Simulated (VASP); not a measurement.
Input of a VASP 6.6.1 run:

Contents of INCAR:

```
SYSTEM = La36HO54
PREC     = Accurate       ! precision mode
ENCUT    = 520            ! plane-wave cutoff, eV
EDIFF    = 1E-6           ! SCF threshold, eV
ISMEAR   = -1             ! smearing method
SIGMA    = 0.01           ! smearing width, eV
LREAL    = Auto         
LASPH    = .True.         ! aspherical terms in the spheres
NELM     = 60             ! most SCF steps
ALGO     = Normal         ! electronic algorithm
ISIF     = 2              ! what is computed and relaxed
LWAVE    = .False.        ! write WAVECAR
LCHARG   = .False.        ! write CHGCAR
GGA      = PE             ! functional
NELECT   = 720.0        
NBANDS   = 412            ! bands
```

KPOINTS

```
regular mesh
0
Gamma
  1 1 1
  0 0 0
```

The input POSCAR:

```
La36HO54
1.0
   11.8217180600     -0.0000000900      0.0000000000
   -5.9108589500     10.2379082000      0.0000000000
    0.0000000000      0.0000000000     12.3757188400
La O H
36 54 1
Direct
    0.2227915935      0.1152223595      0.3783536311
    0.1146725323      0.2243633610      0.1233278748
    0.2198598399      0.1061668002      0.8761611870
    0.1144204509      0.2241644013      0.6260842401
    0.2243951675      0.4458324303      0.3758338634
    0.1146513633      0.5575733803      0.1233325245
    0.2235578293      0.4454180349      0.8804066152
    0.1144147622      0.5575087395      0.6260837315
    0.2227916247      0.7748158700      0.3783693075
    0.1130588771      0.8901451182      0.1283103619
    0.2198859833      0.7809668539      0.8761541403
    0.1115785962      0.8894128170      0.6193316725
    0.5580995932      0.1126932964      0.3752271836
    0.4445391241      0.2245789652      0.1233558454
    0.5551439806      0.1112020942      0.8787757148
    0.4433159803      0.2199976584      0.6263543888
    0.5524900527      0.4411919829      0.3756223488
    0.4463365999      0.5567968565      0.1235815617
    0.5588173619      0.4450011442      0.8775359631
    0.4412018954      0.5542202903      0.6303693793
    0.5524680901      0.7785408007      0.3756293976
    0.4445296637      0.8872416799      0.1233635320
    0.5588034610      0.7810704973      0.8775309950
    0.4433340352      0.8905960822      0.6263395713
    0.8966041020      0.1170923333      0.3775659014
    0.7808429048      0.2240533209      0.1255328041
    0.8899998834      0.1122686721      0.8808567008
    0.7756318498      0.2214319367      0.6270364644
    0.8965891792      0.4467695740      0.3775698825
    0.7793034712      0.5563285708      0.1303518491
    0.8900041681      0.4449829964      0.8808436061
    0.7777231375      0.5386684383      0.6260682343
    0.8952713477      0.7812740708      0.3806446553
    0.7792797781      0.8902225498      0.1303531144
    0.8868281184      0.7770519533      0.8936459506
    0.7777201569      0.9063069612      0.6260652908
    0.2239353834      0.1118952037      0.1786888816
    0.1155470968      0.2272446239      0.3178762594
   -0.0021181405     -0.0073768815      0.0024853548
    0.2215233770      0.1085432193      0.6798771396
    0.1135745632      0.2225658421      0.8300877529
    0.0163647982      0.0288079119      0.4975919085
    0.2252292521      0.4462551915      0.1739204964
    0.1155332073      0.5555512095      0.3178961496
   -0.0019285029      0.3326837934      0.0019366952
    0.2234405004      0.4453483570      0.6832397888
    0.1135744885      0.5582790706      0.8300619463
    0.0049237250      0.3360835603      0.4969436795
    0.2239454657      0.7792934502      0.1787297434
    0.1125898296      0.8899193702      0.3299053107
   -0.0020906255      0.6725017437      0.0025366934
    0.2215386289      0.7802478340      0.6798421050
    0.0944805557      0.8808625464      0.8127449686
    0.0163513042      0.6548163748      0.4975976299
    0.5565080206      0.1118948829      0.1723900771
    0.4468361771      0.2216431265      0.3240116081
    0.3228516635     -0.0049758303     -0.0044386626
    0.5553084393      0.1112926798      0.6828143310
    0.4439731900      0.2223690731      0.8253725517
    0.3320916726     -0.0002923813      0.5081423101
    0.5574623131      0.4447709988      0.1806583716
    0.4460022406      0.5566236907      0.3221488613
    0.3394092770      0.3352461104      0.0047458493
    0.5568677962      0.4448083871      0.6786382252
    0.4465551522      0.5569005140      0.8275173108
    0.3331626462      0.3333069995      0.5010399013
    0.5574365837      0.7799483380      0.1806732828
    0.4468454770      0.8924691227      0.3240523566
    0.3394070435      0.6714678481      0.0047122166
    0.5568577710      0.7793087326      0.6786113809
    0.4439924241      0.8888845347      0.8253252718
    0.3331406783      0.6670610587      0.5010066446
    0.8909411442      0.1118866253      0.1785191545
    0.7780275542      0.2226391866      0.3231041125
    0.6700381414     -0.0050669376     -0.0010298475
    0.8936431696      0.1191664561      0.6834044839
    0.7763744456      0.2218098996      0.8282263860
    0.6696883764      0.0054106958      0.5092338179
    0.8909286141      0.4463018225      0.1785386880
    0.7793593373      0.5576962996      0.3327151637
    0.6700893125      0.3423843578     -0.0009974207
    0.8936328798      0.4417161219      0.6833858932
    0.7848026775      0.5636473602      0.8182775991
    0.6696641451      0.3315349645      0.5091975141
    0.8905987586      0.7789382140      0.1829130912
    0.7793439965      0.8889323360      0.3327129411
    0.6736197893      0.6704539879      0.0028810622
    0.8668192422      0.7670352472      0.6031739949
    0.7847902017      0.8884059965      0.8182687198
    0.6405641766      0.6538981984      0.4942243026
    0.7222899179      0.6947617656      0.5386090052
```

Potentials or basis: VASP PAW PBE potentials, release 64 (La, O, H).

Run with:

```sh
$ cat potpaw_PBE.64/La/POTCAR potpaw_PBE.64/O/POTCAR potpaw_PBE.64/H/POTCAR > POTCAR
$ mpirun -np 1 vasp_gam > vasp.out
```

(1) What does it give for the largest force?

Results:

(1) 0.105 eV/Å.

Caveat: the k points lie up to 0.61 Å⁻¹ apart; the cell carries a net charge on a neutralising background, which shifts energy and pressure.

Time and hardware: the PBE single point behind this (91 atoms in its input) took 48 min of wall time on one MPI rank of Intel Xeon Platinum 8259CL (Skylake/Cascade Lake). The host was shared, so the time is rough.
